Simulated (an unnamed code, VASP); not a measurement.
## One calculation of TlBi, two programs

```xyz
2
Lattice="0.0000 3.1895 3.1895 3.1895 0.0000 3.1895 3.1895 3.1895 0.0000" Properties=species:S:1:pos:R:3 pbc="T T T"
Tl    0.0000    0.0000    0.0000
Bi    3.1895    3.1895    3.1895
```

Alike in both runs: task single point; functional HSE06; k mesh 4 × 4 × 4; occupations fermi-dirac, width 0.02 eV; no spin polarisation.

|  | VASP | unnamed code |
| --- | --- | --- |
| version | VASP 6.6.1 | unnamed code |
| potentials or method | VASP PAW PBE potentials, release 64 (Tl_d, Bi_d) | plane waves |
| plane-wave cutoff (eV) | 400 | 420 |
| valence electrons in the cell | 28 | 28 |

```csv
,VASP,unnamed code,unnamed code less VASP
pressure (GPa),0.1,0.2,+0.07
```

The unnamed code's warnings: exchange mesh not taken up, filled band counts differ across k points, stress exchange threshold loose, stress scf threshold loose.

The k mesh is coarse, so the values compare programs but aren't converged. Spin-orbit coupling is off throughout.

How long it took:

- unnamed code: 18 s of wall time on 4 threads (processor not recorded), started by `dft run input.yaml --threads 4 --pin off --max-ram 3686MiB --backend cpu --events-out ev --progress --plain --runs-dir out`.

Each time is that of a single run on a host shared with other jobs, which can slow it. A time includes anything else that the run computed. The unnamed code was a development build. These times show the scale of the cost.
